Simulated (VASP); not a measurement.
# Te (P6_3/mmc) in VASP: notebook, part 2 of 2

VASP 6.6.1.

## Step 3: Single point, PBE (12.59 Å³/atom)

This run uses another cell than the first one, of 12.59 Å³/atom.

Input file INCAR:

```
ALGO = Normal ; EDIFF = 1E-7
ENCUT = 520 ; GGA = PE
ISIF = 2 ; ISMEAR = -1
LASPH = True ; LCHARG = True
LELF = True ; LREAL = False
LVHAR = True ; LWAVE = False
NBANDS = 13 ; NELM = 60
PREC = Accurate ; SIGMA = 0.1
```

Input file KPOINTS:

```
k-points
0
Gamma
  14 14 8
```

Input file POSCAR:

```
Te
1.0
    2.6347449517      0.0000000000      0.0000000000
   -1.3173724759      2.2817560606      0.0000000000
    0.0000000000      0.0000000000      4.1884026115
Te
2
Direct
    0.3333333333      0.6666666667      0.2500000000
    0.6666666667      0.3333333333      0.7500000000
```

Potentials or basis: VASP PAW PBE potentials, release 64 (Te).

Launch:

```bash
$ cat potpaw_PBE.64/Te/POTCAR > POTCAR
$ mpirun -np 1 vasp_std > vasp.out
```

OUTCAR:

```text
EDIFF = 1E-7
   ENCUT = 520
   GGA = PE
   ISIF = 2
   ISMEAR = -1
   LASPH = True
   LREAL = False
   NELM = 60
   PREC = Accurate

 ion  position               nearest neighbor table
   1  0.333  0.667  0.250-   2 2.59   2 2.59   2 2.59   2 2.59   2 2.59   2 2.59
   2  0.667  0.333  0.750-   1 2.59   1 2.59   1 2.59   1 2.59   1 2.59   1 2.59

  LATTYP: Found a hexagonal cell.
 ALAT       =     2.6347449517
 C/A-ratio  =     1.5896804770

  Lattice vectors:

[... 570 lines left out ...]

 [... further k-points ...]

------------------------ aborting loop because EDIFF is reached ----------------------------------------

  FORCE on cell =-STRESS in cart. coord.  units (eV):
  Direction    XX          YY          ZZ          XY          YZ          ZX
  --------------------------------------------------------------------------------------
  -------------------------------------------------------------------------------------
  Total       46.7256264     46.7256264     46.8270270     -0.0000000     -0.0000000      0.0000000
  in kB     2973.0998796   2973.0998794   2979.5518847     -0.0000001     -0.0000000      0.0000000
  external PRESSURE =    2975.2505479 kB  Pullay stress =       0.0000000 kB

 VOLUME and BASIS-vectors are now :
 -----------------------------------------------------------------------------
  energy-cutoff  :      520.00
  volume of cell :       25.18
      direct lattice vectors                 reciprocal lattice vectors
     2.634744952  0.000000000  0.000000000     0.379543378  0.219129472  0.000000000
    -1.317372476  2.281756061  0.000000000     0.000000000  0.438258943  0.000000000
     0.000000000  0.000000000  4.188402611     0.000000000  0.000000000  0.238754507

 POSITION                                       TOTAL-FORCE (eV/Angst)
 -----------------------------------------------------------------------------------
     -0.00000      1.52117      1.04710         0.000000     -0.000000      0.000000
      1.31737      0.76059      3.14130        -0.000000      0.000000      0.000000
 -----------------------------------------------------------------------------------
    total drift:                               -0.000000      0.000000     -0.000000

  FREE ENERGIE OF THE ION-ELECTRON SYSTEM (eV)
  ---------------------------------------------------
  free  energy   TOTEN  =         8.0863806517 eV

  energy  without entropy=        8.1057274287  energy(sigma->0) =        8.09605404
```

Run time: 17 s. Hardware: 1 thread of Intel Xeon 8481C, shared host; peak memory 0.16 GiB.

What came out:

```
Free energy            : 8.0864 eV
Pressure               : 297.5 GPa
Band gap on the k mesh : zero (bands 6 and 7 overlap by 10.89 eV)
```

Caveat: the cell stands under pressure; spin-orbit coupling is left out, which moves the levels of the heavy elements.

## Step 4: Single point, PBE (18.89 Å³/atom)

This run uses another cell than the first one, of 18.89 Å³/atom.

Input file INCAR:

```
PREC = Accurate ; ENCUT = 520
EDIFF = 1E-6 ; ISMEAR = -1
SIGMA = 0.1 ; LREAL = F
LASPH = T ; NELM = 80
ALGO = Normal ; ISIF = 2
LWAVE = F ; LCHARG = F
GGA = PE ; NBANDS = 13
```

Input file KPOINTS:

```
regular mesh
0
Gamma
  14 14 8
```

Input file POSCAR:

```
Te
1.0
    3.0642901697      0.0000000000      0.0000000000
   -1.5321450849      2.6537531315      0.0000000000
    0.0000000000      0.0000000000      4.6446935689
Te
2
Direct
    0.3333333333      0.6666666667      0.2500000000
    0.6666666667      0.3333333333      0.7500000000
```

Potentials or basis: VASP PAW PBE potentials, release 64 (Te).

Launch:

```bash
$ cat potpaw_PBE.64/Te/POTCAR > POTCAR
$ mpirun -np 1 vasp_std > vasp.out
```

OUTCAR:

```text
PREC = Accurate
   ENCUT = 520
   EDIFF = 1E-6
   ISMEAR = -1
   LREAL = F
   LASPH = T
   NELM = 80
   ISIF = 2
   GGA = PE

 ion  position               nearest neighbor table
   1  0.333  0.667  0.250-   2 2.92   2 2.92   2 2.92   2 2.92   2 2.92   2 2.92
   2  0.667  0.333  0.750-   1 2.92   1 2.92   1 2.92   1 2.92   1 2.92   1 2.92

  LATTYP: Found a hexagonal cell.
 ALAT       =     3.0642901697
 C/A-ratio  =     1.5157486112

  Lattice vectors:

 A1 = (   3.0642901697,   0.0000000000,   0.0000000000)
 A2 = (  -1.5321450849,   2.6537531315,   0.0000000000)
 A3 = (   0.0000000000,   0.0000000000,   4.6446935689)

Analysis of symmetry for initial positions (statically):
=====================================================================
 Subroutine PRICEL returns:
 Original cell was already a primitive cell.

 Routine SETGRP: Setting up the symmetry group for a
 hexagonal supercell.

 Subroutine GETGRP returns: Found 24 space group operations
 (whereof 12 operations were pure point group operations)
 out of a pool of 24 trial point group operations.
[... 176 lines left out ...]
      3       5.2026      2.00000
      4      16.6326      0.00000
      5      16.6326      0.00000
      6      19.2672      0.00000
      7      19.2672      0.00000
      8      21.4383      0.00000
      9      21.8931      0.00000
     10      22.7257      0.00000
     11      24.7939      0.00000
     12      24.7939      0.00000
     13      26.5958      0.00000
[... 354 lines left out ...]
  band No.  band energies     occupation
      1       2.5078      2.00000
      2       3.2795      2.00000
      3       6.8046      2.00000
      4      10.4642      2.00000
      5      10.9014      2.00000
      6      11.0079      2.00000
      7      11.9720      2.00000
      8      12.5371      2.00000
      9      16.8914      0.00000
     10      25.1369      0.00000
     11      27.7143      0.00000
     12      27.7598      0.00000
     13      30.6073      0.00000

 [... further k-points ...]

------------------------ aborting loop because EDIFF is reached ----------------------------------------

  FORCE on cell =-STRESS in cart. coord.  units (eV):
  Direction    XX          YY          ZZ          XY          YZ          ZX
  --------------------------------------------------------------------------------------
  -------------------------------------------------------------------------------------
  Total       13.7120195     13.7120195     13.7220305     -0.0000000      0.0000000      0.0000000
  in kB      581.6537449    581.6537449    582.0784064     -0.0000000      0.0000000      0.0000000
  external PRESSURE =     581.7952987 kB  Pullay stress =       0.0000000 kB

 VOLUME and BASIS-vectors are now :
 -----------------------------------------------------------------------------
  energy-cutoff  :      520.00
  volume of cell :       37.77
      direct lattice vectors                 reciprocal lattice vectors
     3.064290170  0.000000000  0.000000000     0.326339852  0.188412401  0.000000000
    -1.532145085  2.653753131  0.000000000     0.000000000  0.376824803  0.000000000
     0.000000000  0.000000000  4.644693569     0.000000000  0.000000000  0.215299456

 POSITION                                       TOTAL-FORCE (eV/Angst)
 -----------------------------------------------------------------------------------
     -0.00000      1.76917      1.16117        -0.000000      0.000000      0.000000
      1.53215      0.88458      3.48352         0.000000     -0.000000      0.000000
 -----------------------------------------------------------------------------------
    total drift:                               -0.000000      0.000000      0.000000

  FREE ENERGIE OF THE ION-ELECTRON SYSTEM (eV)
  ---------------------------------------------------
  free  energy   TOTEN  =        -3.2441232111 eV

  energy  without entropy=       -3.2187990597  energy(sigma->0) =       -3.23146114
```

stdout:

```text
POSCAR found type information on POSCAR Te
 POSCAR found :  1 types and       2 ions
 scaLAPACK will be used
 LDA part: xc-table for (Slater+PW92), standard interpolation
 POSCAR, INCAR and KPOINTS ok, starting setup
 FFT: planning ... GRIDC
 FFT: planning ... GRID_SOFT
 FFT: planning ... GRID
 WAVECAR not read
 entering main loop
```

Wall time 28 s (1 thread of Intel Xeon 8481C, shared host); peak memory 0.19 GiB.

What came out:

| Quantity | Value |
| --- | --- |
| Free energy | -3.2441 eV |
| Pressure | 58.2 GPa |
| Band gap on the k mesh | zero (bands 6 and 7 overlap by 7.30 eV) |

Caveat: the cell stands under pressure; spin-orbit coupling is left out, which moves the levels of the heavy elements.

## Step 5: Summary

```tsv
cell	gap on the mesh (eV)	pressure (GPa)
a = 3.847, b = 3.847, c = 4.422 Å, angles 90.0, 90.0, 120.0°, 2 atoms	none	4.9
a = 2.635, b = 2.635, c = 4.188 Å, angles 90.0, 90.0, 120.0°, 2 atoms	none	297.5
a = 3.064, b = 3.064, c = 4.645 Å, angles 90.0, 90.0, 120.0°, 2 atoms	none	58.2
```

Alike in all rows: task single point; level PBE; potentials or basis VASP PAW PBE potentials, release 64 (Te); no spin polarisation; k mesh 14 × 14 × 8; cutoff (eV) 520; smearing fermi-dirac 0.1 eV.

Caveats: the cell stands under pressure; spin-orbit coupling is left out, which moves the levels of the heavy elements.

Absolute energies hang on the potentials; compare differences alone.
